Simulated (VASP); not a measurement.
**Al: electric field gradients with PBEsol**

The system is Al.

```xyz
1
Lattice="0.0000 2.0037 2.0240 2.0037 0.0000 2.0240 2.0037 2.0037 0.0000" Properties=species:S:1:pos:R:3 pbc="T T T"
Al    0.0000    0.0000    0.0000
```

This cell differs from its parent crystal: equal xx and yy strain of -1 %.

```yaml
Program: VASP 6.6.1
Task: electric field gradients
Functional: PBEsol
Potentials_or_basis: VASP PAW PBE potentials, release 64 (Al)
Cutoff: 400 eV
k_mesh: 14 × 14 × 14
Occupations: fermi-dirac, width 0.05 eV
Spin: no spin polarisation
Dipole_correction: no
Further_INCAR_settings: ALGO = Normal; EDIFF = 1e-08; NBANDS = 8
```

| Property | Result |
| --- | --- |
| Pressure | -0.5 GPa |
| Band gap on the k mesh | zero (an odd number of electrons rules out a gap without spin polarisation) |
| Largest electric field gradient by atom | Al +0.4 V/Å² |

Stress tensor (GPa, compression positive):
```
-0.35  0.00  0.00
 0.00 -0.35  0.00
 0.00  0.00 -0.91
```

Levels at points of the mesh, in eV from the Fermi level:
```
           k point  band 1  band 2  band 3  band 4
(0.00, 0.00, 0.00)  -11.20   12.64   12.75   12.75
(0.50, 0.00, 0.00)   -4.62   -4.37   11.42   11.45
(0.50, 0.50, 0.00)   -3.02   -1.72    5.36    5.81
(0.50, 0.00, 0.50)   -2.88   -1.51    5.25    5.59
```

Electric field gradients, principal values (V/Å²):
```csv
atom,least,middle,greatest (by size)
1 Al,-0.216,-0.216,0.432
```

It took 18 s on 1 thread of Intel Xeon 8481C, on a shared host, peak memory 0.13 GiB.

Caveat: the cell differs from its parent crystal (equal xx and yy strain of -1 %); without QUAD_EFG the Cq values of the log hold for a quadrupole moment of 1 mb, not for the nuclei; the PAW data sets were made with another functional, which shifts forces and pressure a little.
